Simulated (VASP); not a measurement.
Set up this calculation in VASP 6.6.1, as the native input.

```yaml
Task: single point
Functional: PBE
Potentials_or_basis: VASP PAW PBE potentials, release 64 (Na_pv, I)
Cutoff: 500 eV
k_mesh: 8 × 8 × 8
Occupations: methfessel-paxton, width 0.15 eV
Spin: no spin polarisation
Dipole_correction: no
Further_INCAR_settings: ALGO = Normal; EDIFF = 1e-06; NBANDS = 14
```

The structure of NaI lies in POSCAR:

```
NaI
1.0
    0.0000000000      3.2364000000      3.2364000000
    3.2364000000      0.0000000000      3.2364000000
    3.2364000000      3.2364000000      0.0000000000
Na I
1 1
Direct
    0.0000000000      0.0000000000      0.0000000000
    0.5000000000      0.5000000000      0.5000000000
```

The input as run:

INCAR

```
PREC = Accurate ; ENCUT = 500
EDIFF = 1E-6 ; ISMEAR = 1
SIGMA = 0.15 ; LREAL = False
LASPH = True ; NELM = 120
ALGO = Normal ; ISIF = 2
LWAVE = False ; LCHARG = False
GGA = PE ; NBANDS = 14
GGA_COMPAT = False
```

KPOINTS

```
regular mesh
0
Gamma
  8 8 8
```

Potentials or basis: VASP PAW PBE potentials, release 64 (Na_pv, I).

The run is started by

```console
$ cat potpaw_PBE.64/Na_pv/POTCAR potpaw_PBE.64/I/POTCAR > POTCAR
$ mpirun -np 1 vasp_std > vasp.out
```

It gave:

* Pressure: 0.4 GPa
* Band gap on the k mesh: 3.64 eV

Caveat: spin-orbit coupling is left out, which moves the levels of the heavy elements.

Run time: 21 s on 1 thread of Intel(R) Xeon(R) Platinum 8259CL CPU @ 2.50GHz (Skylake/Cascade Lake), on a shared host, peak memory 0.21 GiB.
